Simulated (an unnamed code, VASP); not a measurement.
**C in VASP and in the unnamed code**

Contents of INCAR:

```
  ALGO = Normal
  EDIFF = 1E-6
  ENCUT = 520
  GGA = PE
  ISIF = 2
  ISMEAR = 0
  LASPH = True
  LCHARG = False
  LREAL = False
  LWAVE = False
  NBANDS = 36
  NELM = 80
  PREC = Accurate
  SIGMA = 0.05
```

KPOINTS

```
k-points
0
Gamma
  12 12 2
```

POSCAR

```
C
1.0
    2.5709566628     -0.1386300161     -0.1386300161
   -1.4055354471      2.2958287900     -0.0507421076
   -0.6836011873     -0.6836011873     12.6776947464
C
12
Direct
    0.0000000000      0.0000000000      0.1868593266
    0.0000000000      0.0000000000      0.6868593266
    0.0000000000      0.0000000000      0.3131406734
    0.0000000000      0.0000000000      0.8131406734
    0.3333333333      0.6666666667      0.5207665411
    0.6666666667      0.3333333333      0.0207665411
    0.3333333333      0.6666666667      0.9792334589
    0.6666666667      0.3333333333      0.4792334589
    0.3333333333      0.6666666667      0.6450950823
    0.6666666667      0.3333333333      0.1450950823
    0.3333333333      0.6666666667      0.8549049177
    0.6666666667      0.3333333333      0.3549049177
```

Input for the unnamed code:

```yaml
crystal:
  lattice:
    - [2.5709566628, -0.1386300161, -0.1386300161]
    - [-1.4055354471, 2.29582879, -0.0507421076]
    - [-0.6836011873, -0.6836011873, 12.6776947464]
  atoms:
    - { symbol: C, position: [0.0, 0.0, 0.1868593266] }
    - { symbol: C, position: [0.0, 0.0, 0.6868593266] }
    - { symbol: C, position: [0.0, 0.0, 0.3131406734] }
    - { symbol: C, position: [0.0, 0.0, 0.8131406734] }
    - { symbol: C, position: [0.3333333333, 0.6666666667, 0.5207665411] }
    - { symbol: C, position: [0.6666666667, 0.3333333333, 0.0207665411] }
    - { symbol: C, position: [0.3333333333, 0.6666666667, 0.9792334589] }
    - { symbol: C, position: [0.6666666667, 0.3333333333, 0.4792334589] }
    - { symbol: C, position: [0.3333333333, 0.6666666667, 0.6450950823] }
    - { symbol: C, position: [0.6666666667, 0.3333333333, 0.1450950823] }
    - { symbol: C, position: [0.3333333333, 0.6666666667, 0.8549049177] }
    - { symbol: C, position: [0.6666666667, 0.3333333333, 0.3549049177] }
basis:
  ecutwfc: 520.0
kpoints:
  mp_grid: { grid: [12, 12, 2] }
hamiltonian:
  xc: pbe
  pseudopotentials: { kind: paw, paw: { folder: soft_1 } }
scf:
  occupations: { method: gaussian, width: 0.05 }
output:
  forces: true
  stress: true
  eigenvalues: true
```

Change from the starting cell: equal engineering shear yz, xz and xy -0.1100, equal normal strain along x, y and z +0.0200.

Alike in both runs: task single point; functional PBE; k mesh 12 × 12 × 2; occupations gaussian, width 0.05 eV; no spin polarisation.

|  | VASP | unnamed code |
| --- | --- | --- |
| version | VASP 6.6.1 | unnamed code |
| potentials or method | VASP PAW PBE potentials, release 64 (C) | scalar-relativistic, plane waves, PAW |
| plane-wave cutoff (eV) | 520 | 520 |
| valence electrons in the cell | 48 | 48 |

VASP gave:

* gap on the k mesh at the Fermi level (eV): 1.34
* least direct gap on the mesh (eV): 2.48
* pressure (GPa): -12.6
* traceless stress, the component that is largest in VASP (GPa): 52.22
* rms of the force components (eV/Å): 0.514

Which values does the unnamed code return?

gap on the k mesh at the Fermi level (eV): 1.34; least direct gap on the mesh (eV): 2.48; pressure (GPa): -13.1; traceless stress, the component that is largest in VASP (GPa): 52.01; rms of the force components (eV/Å): 0.498.

Atom by atom the forces differ by 0.019 eV/Å (rms over components). The functional is the same, so the differences come from potentials, cutoffs and numerics.

How long it took:

|  | VASP | unnamed code |
| --- | --- | --- |
| wall time | not given | 29 s |
| run on | 1 core | 2 threads |
| processor | AMD EPYC 9R45 (Zen 5) | Arm Neoverse N1 |
| launch command | `mpirun -np 1 vasp_std > vasp.out` | `dft run input.yaml --threads 2 --pin off --max-ram 4096MiB --backend cpu --events-out ev --progress --plain --runs-dir out` |

Each time is that of a single run on a shared host, so it is rough. A time includes anything else that the run computed. The unnamed code was a development build.
